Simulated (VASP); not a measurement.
# MgF2 (P4_2/mnm) in VASP: a series of runs, part 2 of 2

VASP 6.6.1.

### 3 Single point, PBE

This run uses another cell than the first one, of 10.85 Å³/atom.

INCAR

```
SYSTEM = MgF2
PREC = Accurate
ENCUT = 840
EDIFF = 1E-6
ISMEAR = 0
SIGMA = 0.01
LREAL = .FALSE.
LASPH = .TRUE.
NELM = 120
ALGO = Normal
ISIF = 2
LWAVE = .FALSE.
LCHARG = .TRUE.
GGA = PE
LELF = .TRUE.
LVHAR = .TRUE.
NBANDS = 33
GGA_COMPAT = .FALSE.
```

KPOINTS

```
Automatic mesh
0
G
  6 6 8
  0 0 0
```

POSCAR

```
MgF2
1.0
    4.6220162621      0.0000000000      0.0000000000
    0.0000000000      4.6220162621      0.0000000000
    0.0000000000      0.0000000000      3.0461115434
Mg F
2 4
Direct
    0.0000000000      0.0000000000      0.0000000000
    0.5000000000      0.5000000000      0.5000000000
    0.3029506050      0.3029506050      0.0000000000
    0.1970493950      0.8029506050      0.5000000000
    0.6970493950      0.6970493950      0.0000000000
    0.8029506050      0.1970493950      0.5000000000
```

Potentials or basis: VASP PAW PBE potentials, release 64 (Mg_sv, F).

Run with:

```bash
$ cat potpaw_PBE.64/Mg_sv/POTCAR potpaw_PBE.64/F/POTCAR > POTCAR
$ mpirun -np 1 vasp_std > vasp.out
```

OUTCAR:

```text
SYSTEM = MgF2
   PREC = Accurate
   ENCUT = 840
   EDIFF = 1E-6
   ISMEAR = 0
   LREAL = .FALSE.
   LASPH = .TRUE.
   NELM = 120
   ISIF = 2
   GGA = PE

 ion  position               nearest neighbor table
   1  0.000  0.000  0.000-   3 1.98   5 1.98   4 1.99   6 1.99   4 1.99   6 1.99
   2  0.500  0.500  0.500-   4 1.98   6 1.98   5 1.99   3 1.99   3 1.99   5 1.99
   3  0.303  0.303  0.000-   1 1.98   2 1.99   2 1.99
   4  0.197  0.803  0.500-   2 1.98   1 1.99   1 1.99
   5  0.697  0.697  0.000-   1 1.98   2 1.99   2 1.99
   6  0.803  0.197  0.500-   2 1.98   1 1.99   1 1.99

  LATTYP: Found a simple tetragonal cell.
 ALAT       =     4.6220162621
 C/A-ratio  =     0.6590438827

  Lattice vectors:

 A1 = (   4.6220162621,   0.0000000000,   0.0000000000)
 A2 = (   0.0000000000,   4.6220162621,   0.0000000000)
 A3 = (   0.0000000000,   0.0000000000,   3.0461115434)

Analysis of symmetry for initial positions (statically):
=====================================================================
 Subroutine PRICEL returns:
 Original cell was already a primitive cell.

 Routine SETGRP: Setting up the symmetry group for a
 simple tetragonal supercell.

 Subroutine GETGRP returns: Found 16 space group operations
 (whereof  8 operations were pure point group operations)
 out of a pool of 16 trial point group operations.

The static configuration has the point symmetry D_2h.
 The point group associated with its full space group is D_4h.

Analysis of symmetry for dynamics (positions and initial velocities):
=====================================================================
 Subroutine PRICEL returns:
 Original cell was already a primitive cell.

 Routine SETGRP: Setting up the symmetry group for a
 simple tetragonal supercell.

 Subroutine GETGRP returns: Found 16 space group operations
[... 132 lines left out ...]
     AMIX_MAG =   1.60;   BMIX_MAG =  1.00
  volume/ion in A,a.u.               =      10.85        73.19
  Fermi-wavevector in a.u.,A,eV,Ry     =   1.479173  2.795232 29.768908  2.187953
  Thomas-Fermi vector in A             =   2.593363
   LORBIT       =      0    0 simple, 1 ext, 2 COOP (PROOUT), +10 PAW based schemes
   GGA     = PE    functional components
   LHFCALC =     F    Hartree Fock is set to
   AEXX    =    0.0000 exact exchange contribution
   IVDW    =     0    specifies the selected vdW correction
   LEPSILON=     F    determine dielectric tensor
   LRPA    =     F    only Hartree local field effects (RPA)
 non-spin polarized calculation
 Gauss-broadening in eV      SIGMA  =   0.01
  energy-cutoff  :      840.00
  volume of cell :       65.07
 maximum number of plane-waves:      3626
 NGX is ok and might be reduce to    48

 number of electron      48.0000013 magnetization

 Free energy of the ion-electron system (eV)
  ---------------------------------------------------
  ext. energy  EPLUGINS =         0.00000000
  ---------------------------------------------------
  free energy    TOTEN  =       -31.43797840 eV

  energy without entropy =      -31.43797840  energy(sigma->0) =      -31.43797840

 E-fermi :  -1.0727     XC(G=0):  -9.9220

 val. band max:       -1.3515232333   @ k =   0.0000   0.0000   0.0000
 cond. band min:       5.7896665894   @ k =   0.0000   0.0000   0.0000
 fundamental gap:      7.1411898227
 Fermi energy:        -1.0726650805

 k-point     1 :       0.0000    0.0000    0.0000
  band No.  band energies     occupation
      1     -72.1288      2.00000
      2     -72.1273      2.00000
      3     -38.9106      2.00000
      4     -38.9106      2.00000
      5     -38.8839      2.00000
      6     -38.8839      2.00000
[... 853 lines left out ...]
     32      14.8967      0.00000
     33      16.4510      0.00000

 [... further k-points ...]

------------------------ aborting loop because EDIFF is reached ----------------------------------------

  FORCE on cell =-STRESS in cart. coord.  units (eV):
  Direction    XX          YY          ZZ          XY          YZ          ZX
  --------------------------------------------------------------------------------------
  -------------------------------------------------------------------------------------
  Total        1.9119117      1.9119117      2.1960364     -0.0000000      0.0000000      0.0000000
  in kB       47.0727601     47.0727601     54.0681323     -0.0000000      0.0000000      0.0000000
  external PRESSURE =      49.4045508 kB  Pullay stress =       0.0000000 kB

 VOLUME and BASIS-vectors are now :
 -----------------------------------------------------------------------------
  energy-cutoff  :      840.00
  volume of cell :       65.07
      direct lattice vectors                 reciprocal lattice vectors
     4.622016262  0.000000000  0.000000000     0.216355794  0.000000000  0.000000000
     0.000000000  4.622016262  0.000000000     0.000000000  0.216355794  0.000000000
     0.000000000  0.000000000  3.046111543     0.000000000  0.000000000  0.328287387

 POSITION                                       TOTAL-FORCE (eV/Angst)
 -----------------------------------------------------------------------------------
      0.00000      0.00000      0.00000         0.000000      0.000000      0.000000
      2.31101      2.31101      1.52306         0.000000      0.000000      0.000000
      1.40024      1.40024      0.00000        -0.025914     -0.025914     -0.000000
      0.91077      3.71125      1.52306         0.025914     -0.025914      0.000000
      3.22177      3.22177      0.00000         0.025914      0.025914      0.000000
      3.71125      0.91077      1.52306        -0.025914      0.025914      0.000000
 -----------------------------------------------------------------------------------
    total drift:                                0.000000     -0.000000     -0.000000

  FREE ENERGIE OF THE ION-ELECTRON SYSTEM (eV)
  ---------------------------------------------------
  free  energy   TOTEN  =       -31.4379784034 eV

  energy  without entropy=      -31.4379784034  energy(sigma->0) =      -31.43797840
```

It took 2.1 min on 1 thread of Intel Xeon Platinum 8259CL at 2.50GHz (Skylake/Cascade Lake), shared host; peak memory 0.35 GiB.

What came out:

| Property | Result |
| --- | --- |
| Free energy | -31.4380 eV |
| Pressure | 4.9 GPa |
| Largest force | 0.037 eV/Å |
| Band gap on the k mesh | 7.14 eV |

Forces in eV/Å, atoms in the order of the input:
```
Mg   0.000  0.000  0.000
Mg   0.000  0.000  0.000
F   -0.026 -0.026  0.000
F    0.026 -0.026  0.000
F    0.026  0.026  0.000
F   -0.026  0.026  0.000
```

Caveat: the cell stands under pressure. A hybrid or GW would open this gap; PBE tends to underestimate it.
